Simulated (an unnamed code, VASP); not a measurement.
**Sb in VASP and in the unnamed code**

The input INCAR:

```
PREC = Accurate
ENCUT = 600
EDIFF = 1E-7
ISMEAR = -1
SIGMA = 0.05
LREAL = F
LASPH = T
NELM = 150
ALGO = Normal
ISIF = 3
LWAVE = F
LCHARG = F
LNONCOLLINEAR = T
MAGMOM = 0 0 0 0 0 0
LORBIT = 11
LSORBIT = T
GGA_COMPAT = F
LORBMOM = T
GGA = B5
ALDAX = 1.0
AGGAX = 1.0
AGGAC = 1.0
ALDAC = 0.0
IVDW = 12
VDW_S6 = 1.0
VDW_S8 = 2.6996
VDW_A1 = 0.4298
VDW_A2 = 4.2359
IBRION = 2
NSW = 80
EDIFFG = -0.02
```

Contents of KPOINTS:

```
Automatic mesh
0
Gamma
  6 6 6
```

The input POSCAR:

```
Sb
1.0
    2.1542000000      1.2437279499      3.7580000000
   -2.1542000000      1.2437279499      3.7580000000
    0.0000000000     -2.4874558998      3.7580000000
Sb
2
Direct
    0.7665100000      0.7665100000      0.7665100000
    0.2334900000      0.2334900000      0.2334900000
```

Contents of input.yaml:

```yaml
crystal:
  lattice:
    - [2.1542, 1.2437279499, 3.758]
    - [-2.1542, 1.2437279499, 3.758]
    - [0.0, -2.4874558998, 3.758]
  atoms:
    - { symbol: Sb, position: [0.76651, 0.76651, 0.76651] }
    - { symbol: Sb, position: [0.23349, 0.23349, 0.23349] }
kpoints:
  mp_grid: { grid: [6, 6, 6] }
scf:
  occupations: { method: fermi_dirac, width: 0.05 }
hamiltonian:
  xc: blyp
  dispersion: d3bj
  pseudopotentials: { kind: all_electron, lapw: { basis_error: 0.001 } }
magnetization:
  noncollinear: true
  spin_orbit: true
output:
  forces: true
  stress: true
relax:
  f_tol: 0.02
  max_steps: 60
  cell: {}
```

Alike in both runs: task relaxation of cell and atoms; functional BLYP; dispersion D3(BJ); k mesh 6 × 6 × 6; occupations fermi-dirac, width 0.05 eV; non-collinear spin, spin-orbit coupling.

|  | VASP | unnamed code |
| --- | --- | --- |
| version | VASP 6.6.1 | unnamed code |
| potentials or method | VASP PAW PBE potentials, release 64 (Sb), cutoff 600 eV | all-electron LAPW, relativistic spinors |

The unnamed code gave:

| Property | Result |
| --- | --- |
| relaxed volume (Å³/atom) | 30.60 |
| relaxed length of the cell vector where the two differ most in proportion (Å) | 4.516 |

Question: Estimate VASP's values.

Answer: Relaxed volume (Å³/atom): 30.75; relaxed length of the cell vector where the two differ most in proportion (Å): 4.522.

VASP's potentials were made for PBE, not for BLYP. The unnamed code ran all-electron here, and VASP with PAW potentials.

Cost of the runs:

- unnamed code: 185 s of wall time on 1 thread of an Arm Neoverse V2, started by `dft run input.yaml --threads 1 --pin off --max-ram 3072MiB --backend cpu --events-out ev --progress --plain --runs-dir out`.

Each run was timed once on a shared host, so it is rough. The unnamed code's time covers its whole relaxation, of 4 steps. The unnamed code was a development build. These times show the scale of the cost.
